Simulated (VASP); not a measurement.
# Si in VASP: a series of runs

Si is run at these levels: r2SCAN; tasks: single point.

All numbers are computed with VASP 6.6.1; they aren't measurements. Logs are shortened: lines on timing, memory, paths and dates and some standing lists are left out, and cuts for length are marked.

### 1 The cell of the first run

It takes space group I4_1/amd (No. 141, tetragonal). The conventional cell has a = 3.533 Å, b = 3.533 Å, c = 5.214 Å, α = 90.00°, β = 90.00°, γ = 90.00°. Si (site symmetry -4m2) has 4 Si at 2.20 Å within 2.9 Å.

### 2 Single point, r2SCAN (strain -0.080 along x and y, -0.040 along z)

POSCAR reads:

```
Si
1.0
    0.0000000000      2.4982324000      2.6068512000
    2.4982324000      0.0000000000      2.6068512000
    2.4982324000      2.4982324000      0.0000000000
Si
2
Direct
    0.5000000000      0.5000000000      0.5000000000
    0.7500000000      0.7500000000      0.7500000000
```

INCAR.step1 reads:

```
SYSTEM = Si
PREC     = Accurate       ! precision mode
ENCUT    = 550            ! plane-wave cutoff, eV
ISMEAR   = 0              ! smearing method
SIGMA    = 0.05           ! smearing width, eV
LREAL    = .False.        ! projectors in reciprocal space
LASPH    = .True.         ! aspherical terms in the spheres
NELM     = 120            ! most SCF steps
NBANDS   = 11             ! bands
GGA      = PE             ! functional
ALGO     = Normal         ! electronic algorithm
EDIFF    = 1E-5           ! SCF threshold, eV
LWAVE    = .True.         ! write WAVECAR
LCHARG   = .False.        ! write CHGCAR
GGA_COMPAT= .False.
```

INCAR.step2 reads:

```
SYSTEM = Si
PREC     = Accurate       ! precision mode
ENCUT    = 550            ! plane-wave cutoff, eV
EDIFF    = 1E-6           ! SCF threshold, eV
ISMEAR   = 0              ! smearing method
SIGMA    = 0.05           ! smearing width, eV
LREAL    = .False.        ! projectors in reciprocal space
LASPH    = .True.         ! aspherical terms in the spheres
NELM     = 120            ! most SCF steps
ALGO     = Normal         ! electronic algorithm
ISIF     = 2              ! what is computed and relaxed
LWAVE    = .False.        ! write WAVECAR
LCHARG   = .False.        ! write CHGCAR
METAGGA  = R2SCAN         ! meta-GGA
LMIXTAU  = .True.       
NBANDS   = 11             ! bands
ISTART   = 1            
GGA_COMPAT= .False.
```

KPOINTS reads:

```
Automatic mesh
0
Gamma
  10 10 10
  0 0 0
```

Potentials or basis: VASP PAW PBE potentials, release 64 (Si).

Command:

```sh
> cat potpaw_PBE.64/Si/POTCAR > POTCAR
> cp INCAR.step1 INCAR
> mpirun -np 1 vasp_std > vasp.out
> cp INCAR.step2 INCAR
> mpirun -np 1 vasp_std > vasp.out
```

OUTCAR:

```text
SYSTEM = Si
   PREC = Accurate
   ENCUT = 550
   EDIFF = 1E-6
   ISMEAR = 0
   LREAL = .False.
   LASPH = .True.
   NELM = 120
   ISIF = 2
   METAGGA = R2SCAN
   ISTART = 1

 ion  position               nearest neighbor table
   1  0.500  0.500  0.500-   2 2.20   2 2.20   2 2.20   2 2.20
   2  0.750  0.750  0.750-   1 2.20   1 2.20   1 2.20   1 2.20

  LATTYP: Found a body centered tetragonal cell.
 ALAT       =     3.5330341420
 C/A-ratio  =     1.4757011086

  Lattice vectors:

 A1 = (  -2.4982324000,   0.0000000000,   2.6068512000)
 A2 = (   2.4982324000,   0.0000000000,   2.6068512000)
 A3 = (   0.0000000000,   2.4982324000,  -2.6068512000)

Analysis of symmetry for initial positions (statically):
=====================================================================
 Subroutine PRICEL returns:
 Original cell was already a primitive cell.

 Routine SETGRP: Setting up the symmetry group for a
 body centered tetragonal supercell.

 Subroutine GETGRP returns: Found 16 space group operations
 (whereof  8 operations were pure point group operations)
 out of a pool of 16 trial point group operations.

The static configuration has the point symmetry D_2d.
 The point group associated with its full space group is D_4h.

Analysis of symmetry for dynamics (positions and initial velocities):
=====================================================================
 Subroutine PRICEL returns:
 Original cell was already a primitive cell.

 Routine SETGRP: Setting up the symmetry group for a
 body centered tetragonal supercell.

 Subroutine GETGRP returns: Found 16 space group operations
 (whereof  8 operations were pure point group operations)
 out of a pool of 16 trial point group operations.

The dynamic configuration has the point symmetry D_2d.
 The point group associated with its full space group is D_4h.

 Subroutine INISYM returns: Found 16 space group operations
 (whereof  8 operations are pure point group operations),
 and found     1 'primitive' translations

----------------------------------------------------------------------------------------

                                     Primitive cell

  volume of cell :      32.5396

  direct lattice vectors                    reciprocal lattice vectors
     0.000000000  2.498232400  2.606851200    -0.200141508  0.200141508  0.191802279
     2.498232400  0.000000000  2.606851200     0.200141508 -0.200141508  0.191802279
     2.498232400  2.498232400  0.000000000     0.200141508  0.200141508 -0.191802279

  length of vectors
     3.610656215  3.610656215  3.533034142     0.341908410  0.341908410  0.341908410

  position of ions in fractional coordinates (direct lattice)
     0.500000000  0.500000000  0.500000000
     0.750000000  0.750000000  0.750000000

  ion indices of the primitive-cell ions
   primitive index   ion index
                 1           1
                 2           2

----------------------------------------------------------------------------------------

 KPOINTS: Automatic mesh

Automatic generation of k-mesh.
 Grid dimensions read from file:
 generate k-points for:   10   10   10

 Generating k-lattice:

  Cartesian coordinates                     Fractional coordinates (reciprocal lattice)
    -0.020014151  0.020014151  0.019180228     0.100000000  0.000000000  0.000000000
     0.020014151 -0.020014151  0.019180228     0.000000000  0.100000000  0.000000000
     0.020014151  0.020014151 -0.019180228     0.000000000  0.000000000  0.100000000

  Length of vectors
     0.034190841  0.034190841  0.034190841

  Shift w.r.t. Gamma in fractional coordinates (k-lattice)
     0.000000000  0.000000000  0.000000000

 Subroutine IBZKPT returns following result:
 ===========================================

 Found    102 irreducible k-points:

 Following reciprocal coordinates:
            Coordinates               Weight
  0.000000  0.000000  0.000000      1.000000
  0.100000 -0.000000  0.000000      8.000000
  0.200000 -0.000000  0.000000      8.000000
  0.300000  0.000000  0.000000      8.000000
  0.400000  0.000000  0.000000      8.000000
  0.500000  0.000000  0.000000      4.000000
[... 16 lines left out ...]
  0.300000  0.300000  0.000000      2.000000
  0.400000  0.300000  0.000000      8.000000
 [... further k-points ...]
   k-points           NKPTS =    102   k-points in BZ     NKDIM =    102   number of bands    NBANDS=     11
   number of dos      NEDOS =    301   number of ions     NIONS =      2
   total plane-waves  NPLWV =  21952
   dimension x,y,z NGX =    28 NGY =   28 NGZ =   28
   dimension x,y,z NGXF=    56 NGYF=   56 NGZF=   56
   ions per type =               2
   NGX,Y,Z   is equivalent  to a cutoff of  12.89, 12.89, 13.18 a.u.
   NGXF,Y,Z  is equivalent  to a cutoff of  25.78, 25.78, 26.35 a.u.
 SYSTEM =  Si
   PREC   = accura    normal or accurate (medium, high low for compatibility)
   ISTART =      1    job   : 0-new  1-cont  2-samecut
   ICHARG =      0    charge: 1-file 2-atom 10-const
   ISPIN  =      1    spin polarized calculation?
   LNONCOLLINEAR =      F non collinear calculations
   LSORBIT =      F    spin-orbit coupling
   LASPH  =      T    aspherical Exc in radial PAW
   ENCUT  =  550.0 eV  40.42 Ry    6.36 a.u.   6.90  6.90  6.76*2*pi/ulx,y,z
   NELM   =    120;   NELMIN=  2; NELMDL=  0     # of ELM steps
   EDIFF  = 0.1E-05   stopping-criterion for ELM
   LREAL  =      F    real-space projection
   EDIFFG = 0.1E-04   stopping-criterion for IOM
   NSW    =      0    number of steps for IOM
   IBRION =     -1    ionic relax: 0-MD 1-quasi-New 2-CG
   NFREE  =      0    steps in history (QN), initial steepest desc. (CG)
   ISIF   =      2    stress and relaxation
   ISYM   =      2    0-nonsym 1-usesym 2-fastsym
   POTIM  = 0.5000    time-step for ionic-motion
   TEBEG  =    0.0;   TEEND  =   0.0 temperature during run
   PSTRESS=    0.0 pullay stress
   NELECT =       8.0000    total number of electrons
   NUPDOWN=      -1.0000    fix difference up-down
   EMIN   =  10.00;   EMAX   =-10.00  energy-range for DOS
   EFERMI =   0.00;   METHOD = LEGACY
   ISMEAR =     0;   SIGMA  =   0.05  broadening in eV -4-tet -1-fermi 0-gaus
   EFERMI_NEDOS =   21; number of points for ismear=-14 and -15
   IALGO  =     38    algorithm
   IMIX   =      4    mixing-type and parameters
     AMIX     =   0.40;   BMIX     =  1.00
     AMIX_MAG =   1.60;   BMIX_MAG =  1.00
  volume/ion in A,a.u.               =      16.27       109.79
  Fermi-wavevector in a.u.,A,eV,Ry     =   1.025575  1.938056 14.310670  1.051805
  Thomas-Fermi vector in A             =   2.159423
   LORBIT       =      0    0 simple, 1 ext, 2 COOP (PROOUT), +10 PAW based schemes
   METAGGA = R2SCAN    functional components
   LHFCALC =     F    Hartree Fock is set to
   AEXX    =    0.0000 exact exchange contribution
   IVDW    =     0    specifies the selected vdW correction
   LEPSILON=     F    determine dielectric tensor
   LRPA    =     F    only Hartree local field effects (RPA)
 non-spin polarized calculation
 Gauss-broadening in eV      SIGMA  =   0.05
  energy-cutoff  :      550.00
  volume of cell :       32.54
 maximum number of plane-waves:       974
   NGX = 13   NGY = 13   NGZ = 13

 number of electron       8.0000000 magnetization

 Free energy of the ion-electron system (eV)
  ---------------------------------------------------
  ext. energy  EPLUGINS =         0.00000000
  ---------------------------------------------------
  free energy    TOTEN  =       -16.89461216 eV

  energy without entropy =      -16.89454935  energy(sigma->0) =      -16.89458075

 E-fermi :   8.2337     XC(G=0): -10.7098

 val. band max:        8.1925439878   @ k =   0.0000   0.0000   0.0000
 cond. band min:       8.2884025951   @ k =   0.4000   0.0000   0.4000
 fundamental gap:      0.0958586073
 Fermi energy:         8.2337230970

 k-point     1 :       0.0000    0.0000    0.0000
  band No.  band energies     occupation
      1      -6.0802      2.00000
      2       7.8236      2.00000
      3       8.1925      1.75588
      4       8.1925      1.75587
      5      10.8540      0.00000
      6      10.8540      0.00000
      7      10.9951      0.00000
      8      14.7156      0.00000
      9      15.7896      0.00000
     10      16.7378      0.00000
     11      17.8227      0.00000

 k-point     2 :       0.1000   -0.0000    0.0000
  band No.  band energies     occupation
      1      -5.9165      2.00000
      2       6.7813      2.00000
      3       7.6888      2.00000
      4       7.9528      2.00000
      5      11.1453      0.00000
      6      11.2396      0.00000
      7      11.4200      0.00000
      8      15.2046      0.00000
      9      15.6029      0.00000
     10      16.2533      0.00000
     11      18.4408      0.00000

 k-point     3 :       0.2000   -0.0000    0.0000
  band No.  band energies     occupation
      1      -5.4313      2.00000
      2       4.6054      2.00000
      3       7.1571      2.00000
      4       7.5197      2.00000
      5      11.1482      0.00000
      6      11.9034      0.00000
      7      11.9051      0.00000
      8      15.2655      0.00000
      9      15.7365      0.00000
     10      16.8630      0.00000
     11      18.9680      0.00000

 k-point     4 :       0.3000    0.0000    0.0000
  band No.  band energies     occupation
      1      -4.6499      2.00000
      2       2.4362      2.00000
      3       6.7097      2.00000
      4       7.1618      2.00000
      5      10.8641      0.00000
      6      11.8500      0.00000
      7      12.0680      0.00000
      8      16.3150      0.00000
      9      16.3534      0.00000
     10      17.3581      0.00000
     11      19.5826      0.00000
[... 239 lines left out ...]
 k-point    22 :      -0.2000    0.2000    0.0000
  band No.  band energies     occupation
      1      -4.3414      2.00000
      2       2.9645      2.00000
      3       4.0389      2.00000
      4       7.3140      2.00000
      5      11.8569      0.00000
      6      12.6506      0.00000
      7      12.9018      0.00000
      8      14.4788      0.00000
      9      15.2329      0.00000
     10      20.6403      0.00000
     11      20.8606      0.00000

 k-point    23 :       0.3000    0.3000    0.0000
  band No.  band energies     occupation
      1      -4.2367      2.00000
      2       3.0521      2.00000
      3       5.4586      2.00000
      4       5.4586      2.00000
      5       9.1069      0.00000
      6      10.4238      0.00000
      7      15.9831      0.00000
      8      15.9831      0.00000
      9      18.7529      0.00000
     10      20.4748      0.00000
     11      22.8799      0.00000

 k-point    24 :       0.4000    0.3000    0.0000
  band No.  band energies     occupation
      1      -3.4892      2.00000
      2       1.8781      2.00000
      3       4.5417      2.00000
      4       5.2273      2.00000
      5       9.2822      0.00000
      6      10.4759      0.00000
      7      16.4518      0.00000
      8      16.5166      0.00000
      9      19.8768      0.00000
     10      22.2017      0.00000
     11      22.5428      0.00000

 [... further k-points ...]
[... 5 lines left out ...]
  --------------------------------------------------------------------------------------
  -------------------------------------------------------------------------------------
  Total        6.7670237      6.7670237      5.8506633      0.0000000      0.0000000      0.0000000
  in kB      333.1933843    333.1933843    288.0738127      0.0000000      0.0000000      0.0000000
  external PRESSURE =     318.1535271 kB  Pullay stress =       0.0000000 kB

 VOLUME and BASIS-vectors are now :
 -----------------------------------------------------------------------------
  energy-cutoff  :      550.00
  volume of cell :       32.54
      direct lattice vectors                 reciprocal lattice vectors
     0.000000000  2.498232400  2.606851200    -0.200141508  0.200141508  0.191802279
     2.498232400  0.000000000  2.606851200     0.200141508 -0.200141508  0.191802279
     2.498232400  2.498232400  0.000000000     0.200141508  0.200141508 -0.191802279

 POSITION                                       TOTAL-FORCE (eV/Angst)
 -----------------------------------------------------------------------------------
      2.49823      2.49823      2.60685        -0.000000     -0.000000      0.000000
      3.74735      3.74735      3.91028         0.000000      0.000000     -0.000000
 -----------------------------------------------------------------------------------
    total drift:                                0.000000      0.000000     -0.000000

  FREE ENERGIE OF THE ION-ELECTRON SYSTEM (eV)
  ---------------------------------------------------
  free  energy   TOTEN  =       -16.8946121581 eV

  energy  without entropy=      -16.8945493458  energy(sigma->0) =      -16.89458075
```

Run time: 2.4 min. Hardware: 1 thread of Intel Xeon 8481C, shared host; peak memory 0.17 GiB.

Results:

| Item | Value |
| --- | --- |
| Free energy | -16.8946 eV |
| Pressure | 31.8 GPa |
| Band gap on the k mesh | 0.10 eV (least direct gap 2.66 eV) |

Caveat: the cell differs from its parent crystal (strain -0.080 along x and y, -0.040 along z); the cell stands under pressure; the PAW data sets were made with another functional, which shifts forces and pressure a little. A k mesh can miss the band edges.

### 3 Single point, r2SCAN (strain -0.040 along x and y, -0.040 along z)

POSCAR reads:

```
Si
1.0
    0.0000000000      2.6068512000      2.6068512000
    2.6068512000      0.0000000000      2.6068512000
    2.6068512000      2.6068512000      0.0000000000
Si
2
Direct
    0.5000000000      0.5000000000      0.5000000000
    0.7500000000      0.7500000000      0.7500000000
```

INCAR.step1 reads:

```
  PREC = Accurate
  ENCUT = 550
  ISMEAR = 0
  SIGMA = 0.05
  LREAL = F
  LASPH = T
  NELM = 120
  NBANDS = 11
  GGA = PE
  ALGO = Normal
  EDIFF = 1E-5
  LWAVE = T
  LCHARG = F
  GGA_COMPAT = F
```

INCAR.step2 reads:

```
  PREC = Accurate
  ENCUT = 550
  EDIFF = 1E-6
  ISMEAR = 0
  SIGMA = 0.05
  LREAL = F
  LASPH = T
  NELM = 120
  ALGO = Normal
  ISIF = 2
  LWAVE = F
  LCHARG = F
  METAGGA = R2SCAN
  LMIXTAU = T
  NBANDS = 11
  ISTART = 1
  GGA_COMPAT = F
```

KPOINTS reads:

```
Automatic mesh
0
Gamma
  10 10 10
```

Potentials or basis: VASP PAW PBE potentials, release 64 (Si).

Command:

```sh
> cat potpaw_PBE.64/Si/POTCAR > POTCAR
> cp INCAR.step1 INCAR
> mpirun -np 1 vasp_std > vasp.out
> cp INCAR.step2 INCAR
> mpirun -np 1 vasp_std > vasp.out
```

Run time: 60 s. Hardware: 1 thread of Intel Xeon 8481C, shared host; peak memory 0.16 GiB.

The run converged. Its results:

```
Free energy            : -17.3321 eV
Pressure               : 16.2 GPa
Band gap on the k mesh : 0.55 eV (least direct gap 2.80 eV)
```

Levels at points of the mesh, in eV from the valence-band top:
```
           k point  band 2  band 3  band 4  band 5  band 6  band 7
(0.00, 0.00, 0.00)    0.00    0.00    0.00    2.80    2.80    2.80
(0.50, 0.00, 0.00)   -7.92   -1.39   -1.39    2.36    3.50    3.50
(0.50, 0.50, 0.00)   -8.60   -3.36   -3.36    0.66    0.66   12.04
```

Caveat: the cell differs from its parent crystal (strain -0.040 along x and y, -0.040 along z); the cell stands under pressure; the PAW data sets were made with another functional, which shifts forces and pressure a little. A k mesh can miss the band edges.

### 4 Single point, r2SCAN (strain +0.040 along x and y, +0.040 along z)

POSCAR reads:

```
Si
1.0
    0.0000000000      2.8240888000      2.8240888000
    2.8240888000      0.0000000000      2.8240888000
    2.8240888000      2.8240888000      0.0000000000
Si
2
Direct
    0.5000000000      0.5000000000      0.5000000000
    0.7500000000      0.7500000000      0.7500000000
```

INCAR.step1 reads:

```
SYSTEM = Si
PREC     = Accurate       ! precision mode
ENCUT    = 550            ! plane-wave cutoff, eV
ISMEAR   = 0              ! smearing method
SIGMA    = 0.05           ! smearing width, eV
LREAL    = .FALSE.        ! projectors in reciprocal space
LASPH    = .TRUE.         ! aspherical terms in the spheres
NELM     = 120            ! most SCF steps
NBANDS   = 11             ! bands
GGA      = PE             ! functional
ALGO     = Normal         ! electronic algorithm
EDIFF    = 1E-5           ! SCF threshold, eV
LWAVE    = .TRUE.         ! write WAVECAR
LCHARG   = .FALSE.        ! write CHGCAR
GGA_COMPAT= .FALSE.
```

INCAR.step2 reads:

```
SYSTEM = Si
PREC     = Accurate       ! precision mode
ENCUT    = 550            ! plane-wave cutoff, eV
EDIFF    = 1E-6           ! SCF threshold, eV
ISMEAR   = 0              ! smearing method
SIGMA    = 0.05           ! smearing width, eV
LREAL    = .FALSE.        ! projectors in reciprocal space
LASPH    = .TRUE.         ! aspherical terms in the spheres
NELM     = 120            ! most SCF steps
ALGO     = Normal         ! electronic algorithm
ISIF     = 2              ! what is computed and relaxed
LWAVE    = .FALSE.        ! write WAVECAR
LCHARG   = .TRUE.         ! write CHGCAR
METAGGA  = R2SCAN         ! meta-GGA
LMIXTAU  = .TRUE.       
LELF     = .TRUE.         ! ELF
LVHAR    = .TRUE.       
NBANDS   = 11             ! bands
ISTART   = 1            
GGA_COMPAT= .FALSE.
```

KPOINTS reads:

```
Automatic mesh
0
G
  10 10 10
  0 0 0
```

Command:

```sh
> cat potpaw_PBE.64/Si/POTCAR > POTCAR
> cp INCAR.step1 INCAR
> mpirun -np 1 vasp_std > vasp.out
> cp INCAR.step2 INCAR
> mpirun -np 1 vasp_std > vasp.out
```

Wall time 51 s (1 thread of Intel Xeon 8481C, shared host); peak memory 0.18 GiB.

It converged, with:

| Property | Result |
| --- | --- |
| Free energy | -17.4068 eV |
| Pressure | -8.6 GPa |
| Band gap on the k mesh | 0.95 eV (least direct gap 2.59 eV) |

Levels at points of the mesh, in eV from the valence-band top:
| k point | band 2 | band 3 | band 4 | band 5 | band 6 | band 7 |
| --- | --- | --- | --- | --- | --- | --- |
| (0.00, 0.00, 0.00) | 0.00 | 0.00 | 0.00 | 2.59 | 2.70 | 2.70 |
| (0.50, 0.00, 0.00) | -6.74 | -1.17 | -1.17 | 1.43 | 3.62 | 3.62 |
| (0.50, 0.50, 0.00) | -7.79 | -2.70 | -2.70 | 1.12 | 1.12 | 9.83 |

Caveat: the cell differs from its parent crystal (strain +0.040 along x and y, +0.040 along z); the cell stands under tension; the PAW data sets were made with another functional, which shifts forces and pressure a little.

### 5 The runs side by side

| cell | gap on the mesh (eV) | pressure (GPa) |
| --- | --- | --- |
| a = 3.611, b = 3.611, c = 3.533 Å, angles 60.7, 60.7, 58.6°, 2 atoms | 0.10 | 31.8 |
| a = 3.687 Å, angles 60.0°, 2 atoms | 0.55 | 16.2 |
| a = 3.994 Å, angles 60.0°, 2 atoms | 0.95 | -8.6 |

Alike in all rows: task single point; level r2SCAN; potentials or basis VASP PAW PBE potentials, release 64 (Si); no spin polarisation; k mesh 10 × 10 × 10; cutoff (eV) 550; smearing gaussian 0.05 eV.

Caveats: the PAW data sets were made with another functional, which shifts forces and pressure a little; the cell stands under pressure (at least some runs); the cell stands under tension (at least some runs).

Total energies depend on the potentials used, so only differences within one code and one set of settings carry meaning.
